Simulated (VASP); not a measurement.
# TaTiN (P4/nmm) in VASP: relaxation of cell and atoms with PBE

Aim: the relaxation of cell and atoms of TaTiN with PBE.

Everything below comes from runs of VASP 6.6.1. Logs are shortened: lines on timing, memory, paths and dates and some standing lists are left out, and cuts for length are marked.

## Step 1: The cell of the first run

Symmetry: P4/nmm, No. 129, tetragonal system. The conventional cell has a = 3.580 Å, b = 3.580 Å, c = 6.187 Å, α = 90.00°, β = 90.00°, γ = 90.00°. Within 2.8 Å of Ti (site symmetry 4mm) lie 5 N at 2.15 to 2.60 Å. Ta (site symmetry -4m2) has 4 N at 2.48 Å and 4 Ta at 2.53 Å and 4 Ti at 2.93 Å within 3.3 Å. Within 2.8 Å of N (site symmetry 4mm) lie 5 Ti at 2.15 to 2.60 Å and 4 Ta at 2.48 Å.

The cell was generated, and may not be a known phase.

## Step 2: Relaxation of cell and atoms, PBE

INCAR reads:

```
PREC = Accurate
ENCUT = 600
EDIFF = 1E-6
ISMEAR = 0
SIGMA = 0.1
LREAL = F
LASPH = T
NELM = 100
ALGO = Fast
ISIF = 3
LWAVE = F
LCHARG = F
GGA = PE
IBRION = 2
NSW = 100
EDIFFG = -0.01
```

KPOINTS reads:

```
regular mesh
0
Gamma
  10 10 6
```

POSCAR reads:

```
TaTiN
1.0
    3.5800716430      0.0000000000      0.0000000000
    0.0000000000      3.5800716430      0.0000000000
    0.0000000000      0.0000000000      6.1873217016
Ti Ta N
2 2 2
Direct
    0.5000000000      0.0000000000      0.3748608500
    0.0000000000      0.5000000000      0.6251391500
    0.5000000000      0.5000000000      0.0000000000
    0.0000000000      0.0000000000      0.0000000000
    0.0000000000      0.5000000000      0.2776517054
    0.5000000000      0.0000000000      0.7223482946
```

Potentials or basis: VASP PAW PBE potentials, release 64 (Ti_sv, Ta_pv, N).

Command:

```bash
$ cat potpaw_PBE.64/Ti_sv/POTCAR potpaw_PBE.64/Ta_pv/POTCAR potpaw_PBE.64/N/POTCAR > POTCAR
$ mpirun -np 1 vasp_std > vasp.out
```

OUTCAR:

```text
PREC = Accurate
   ENCUT = 600
   EDIFF = 1E-6
   ISMEAR = 0
   LREAL = F
   LASPH = T
   NELM = 100
   ISIF = 3
   GGA = PE
   IBRION = 2
   NSW = 100
   EDIFFG = -0.01

 ion  position               nearest neighbor table
   1  0.500  0.000  0.375-   6 2.15   4 2.93   3 2.93   3 2.93   4 2.93
   2  0.000  0.500  0.625-   5 2.15   4 2.93   3 2.93   4 2.93   3 2.93
   3  0.500  0.500  0.000-   5 2.48   6 2.48   6 2.48   5 2.48   4 2.53   4 2.53   4 2.53   4 2.53
                             2 2.93   1 2.93   2 2.93   1 2.93
   4  0.000  0.000  0.000-   5 2.48   6 2.48   5 2.48   6 2.48   3 2.53   3 2.53   3 2.53   3 2.53
                             1 2.93   2 2.93   2 2.93   1 2.93
   5  0.000  0.500  0.278-   2 2.15   3 2.48   4 2.48   4 2.48   3 2.48
   6  0.500  0.000  0.722-   1 2.15   3 2.48   4 2.48   3 2.48   4 2.48

  LATTYP: Found a simple tetragonal cell.
 ALAT       =     3.5800716430
 C/A-ratio  =     1.7282675652

  Lattice vectors:

 A1 = (   3.5800716430,   0.0000000000,   0.0000000000)
 A2 = (   0.0000000000,   3.5800716430,   0.0000000000)
 A3 = (   0.0000000000,   0.0000000000,   6.1873217016)

Analysis of symmetry for initial positions (statically):
=====================================================================
 Subroutine PRICEL returns:
 Original cell was already a primitive cell.

 Routine SETGRP: Setting up the symmetry group for a
 simple tetragonal supercell.

 Subroutine GETGRP returns: Found 16 space group operations
 (whereof  8 operations were pure point group operations)
 out of a pool of 16 trial point group operations.

The static configuration has the point symmetry D_2d.
 The point group associated with its full space group is D_4h.

Analysis of symmetry for dynamics (positions and initial velocities):
=====================================================================
 Subroutine PRICEL returns:
 Original cell was already a primitive cell.

 Routine SETGRP: Setting up the symmetry group for a
 simple tetragonal supercell.

 Subroutine GETGRP returns: Found 16 space group operations
 (whereof  8 operations were pure point group operations)
 out of a pool of 16 trial point group operations.

The dynamic configuration has the point symmetry D_2d.
 The point group associated with its full space group is D_4h.

 Subroutine INISYM returns: Found 16 space group operations
 (whereof  8 operations are pure point group operations),
 and found     1 'primitive' translations

----------------------------------------------------------------------------------------

[... 113 lines left out ...]
   EMIN   =  10.00;   EMAX   =-10.00  energy-range for DOS
   EFERMI =   0.00;   METHOD = LEGACY
   ISMEAR =     0;   SIGMA  =   0.10  broadening in eV -4-tet -1-fermi 0-gaus
   EFERMI_NEDOS =   21; number of points for ismear=-14 and -15
   IALGO  =     68    algorithm
   IMIX   =      4    mixing-type and parameters
     AMIX     =   0.40;   BMIX     =  1.00
     AMIX_MAG =   1.60;   BMIX_MAG =  1.00
  volume/ion in A,a.u.               =      13.22        89.19
  Fermi-wavevector in a.u.,A,eV,Ry     =   1.457836  2.754911 28.916286  2.125287
  Thomas-Fermi vector in A             =   2.574591
   LORBIT       =      0    0 simple, 1 ext, 2 COOP (PROOUT), +10 PAW based schemes
   GGA     = PE    functional components
   LHFCALC =     F    Hartree Fock is set to
   AEXX    =    0.0000 exact exchange contribution
   IVDW    =     0    specifies the selected vdW correction
   LEPSILON=     F    determine dielectric tensor
   LRPA    =     F    only Hartree local field effects (RPA)
 conjugate gradient relaxation of ions
 non-spin polarized calculation
 RMM-DIIS sequential band-by-band and
 Gauss-broadening in eV      SIGMA  =   0.10
  energy-cutoff  :      600.00
  volume of cell :       79.30
 maximum number of plane-waves:      2668
 NGX is ok and might be reduce to    30
   NGX = 15   NGY = 15   NGZ = 25

--------------------------------------- Ionic step        1  -------------------------------------------

 number of electron      56.0000000 magnetization

 Free energy of the ion-electron system (eV)
  ---------------------------------------------------
  ext. energy  EPLUGINS =         0.00000000
  ---------------------------------------------------
  free energy    TOTEN  =       -55.35893453 eV

  energy without entropy =      -55.33560852  energy(sigma->0) =      -55.34727152

------------------------ aborting loop because EDIFF is reached ----------------------------------------

  FORCE on cell =-STRESS in cart. coord.  units (eV):
  Direction    XX          YY          ZZ          XY          YZ          ZX
  --------------------------------------------------------------------------------------
  -------------------------------------------------------------------------------------
  Total        0.2522665      0.2522665     -0.1909763      0.0000000      0.0000000      0.0000000
  in kB        5.0966404      5.0966404     -3.8583714      0.0000000      0.0000000      0.0000000
  external PRESSURE =       2.1116364 kB  Pullay stress =       0.0000000 kB
[... 307 lines left out ...]
--------------------------------------- Ionic step        9  -------------------------------------------

 number of electron      56.0000001 magnetization

 Free energy of the ion-electron system (eV)
  ---------------------------------------------------
  ext. energy  EPLUGINS =         0.00000000
  ---------------------------------------------------
  free energy    TOTEN  =       -55.35978249 eV

  energy without entropy =      -55.33649645  energy(sigma->0) =      -55.34813947

 E-fermi :   8.2339     XC(G=0): -12.4017

 val. band max:        8.2333345317   @ k =   0.3000   0.3000   0.3333
 cond. band min:       8.2345139573   @ k =   0.4000   0.2000   0.1667
 fundamental gap:      0.0011794256
 Fermi energy:         8.2338730854

 k-point     1 :       0.0000    0.0000    0.0000
  band No.  band energies     occupation
      1     -49.0229      2.00000
      2     -48.9594      2.00000
      3     -27.1411      2.00000
      4     -27.1411      2.00000
      5     -26.5294      2.00000
      6     -25.8799      2.00000
[... 853 lines left out ...]
     32       8.9471      0.00000
     33       9.9600      0.00000

 [... further k-points ...]

------------------------ aborting loop because EDIFF is reached ----------------------------------------

  FORCE on cell =-STRESS in cart. coord.  units (eV):
  Direction    XX          YY          ZZ          XY          YZ          ZX
  --------------------------------------------------------------------------------------
  -------------------------------------------------------------------------------------
  Total        0.0029544      0.0029544      0.0008827      0.0000000      0.0000000     -0.0000000
  in kB        0.0596183      0.0596183      0.0178121      0.0000000      0.0000000     -0.0000000
  external PRESSURE =       0.0456829 kB  Pullay stress =       0.0000000 kB
[... 21 lines left out ...]
  FREE ENERGIE OF THE ION-ELECTRON SYSTEM (eV)
  ---------------------------------------------------
  free  energy   TOTEN  =       -55.3597824889 eV

  energy  without entropy=      -55.3364964496  energy(sigma->0) =      -55.34813947

 reached required accuracy - stopping structural energy minimisation
```

OSZICAR:

```text
N       E                     dE             d eps       ncg     rms          rms(c)
DAV:   1     0.740906190139E+03    0.74091E+03   -0.32106E+04  5552   0.217E+03
DAV:   2     0.334865387623E+02   -0.70742E+03   -0.69887E+03  5571   0.622E+02
[... 126 lines left out ...]
   8 F= -.55359775E+02 E0= -.55348131E+02  d E =-.124672E-03
       N       E                     dE             d eps       ncg     rms          rms(c)
DAV:   1    -0.553597921761E+02   -0.17235E-04   -0.20338E-03  5947   0.402E-01    0.326E-02
RMM:   2    -0.553597906319E+02    0.15442E-05   -0.17421E-04  7422   0.938E-02    0.158E-02
RMM:   3    -0.553597826560E+02    0.79759E-05   -0.26064E-05  6966   0.428E-02    0.948E-03
RMM:   4    -0.553597818603E+02    0.79566E-06   -0.17265E-05  7035   0.280E-02    0.406E-03
RMM:   5    -0.553597824889E+02   -0.62852E-06   -0.69267E-06  5754   0.140E-02
   9 F= -.55359782E+02 E0= -.55348139E+02  d E =-.703468E-05
```

It took 27 min on 1 thread of Oxide Virtual Turin-like, shared host; peak memory 0.37 GiB.

What came out:

```yaml
Free_energy: -55.3598 eV
Relaxed_volume: 13.23 Å³/atom
Relaxed_cell: a = 3.587 Å, b = 3.587 Å, c = 6.172 Å, α = 90.00°, β = 90.00°, γ = 90.00°
Space_group_after_relaxing_to_0.1_Å: P4/nmm (No. 129)
Energy_gained_by_relaxing: 0.1 meV/atom
Ionic_steps: 9
Pressure_after_relaxing: 0.0 GPa
Largest_force_after_relaxing: 0.007 eV/Å
Band_gap_on_the_k_mesh: zero (bands 28 and 29 overlap by 0.99 eV)
```

Forces on the atoms (eV/Å):
```
Ti   0.000  0.000 -0.004
Ti   0.000  0.000  0.004
Ta   0.000  0.000  0.000
Ta   0.000  0.000  0.000
N    0.000  0.000  0.007
N    0.000  0.000 -0.007
```

The path:
```csv
step,energy change (eV),largest force (eV/Å),pressure (GPa),volume (Å³)
1,0.0000,0.0407,0.21,79.30
2,-0.0007,0.0128,-0.25,79.50
3,-0.0007,0.0125,-0.24,79.50
4,-0.0008,0.0115,0.20,79.33
5,-0.0008,0.0101,0.01,79.40
6,-0.0008,0.0102,0.02,79.40
7,-0.0008,0.0113,-0.10,79.45
8,-0.0008,0.0107,-0.03,79.41
9,-0.0008,0.0069,0.00,79.40
```

Final structure:
```yaml
crystal:
  lattice:
    - [3.58669, 0.00000, 0.00000]
    - [0.00000, 3.58669, 0.00000]
    - [0.00000, 0.00000, 6.17177]
  atoms:
    - { symbol: Ti, position: [0.50000, 0.00000, 0.37450] }
    - { symbol: Ti, position: [0.00000, 0.50000, 0.62550] }
    - { symbol: Ta, position: [0.50000, 0.50000, 0.00000] }
    - { symbol: Ta, position: [0.00000, 0.00000, 0.00000] }
    - { symbol: N, position: [0.00000, 0.50000, 0.27792] }
    - { symbol: N, position: [0.50000, 0.00000, 0.72208] }
```

Caveat: spin-orbit coupling is left out, which moves the levels of the heavy elements.
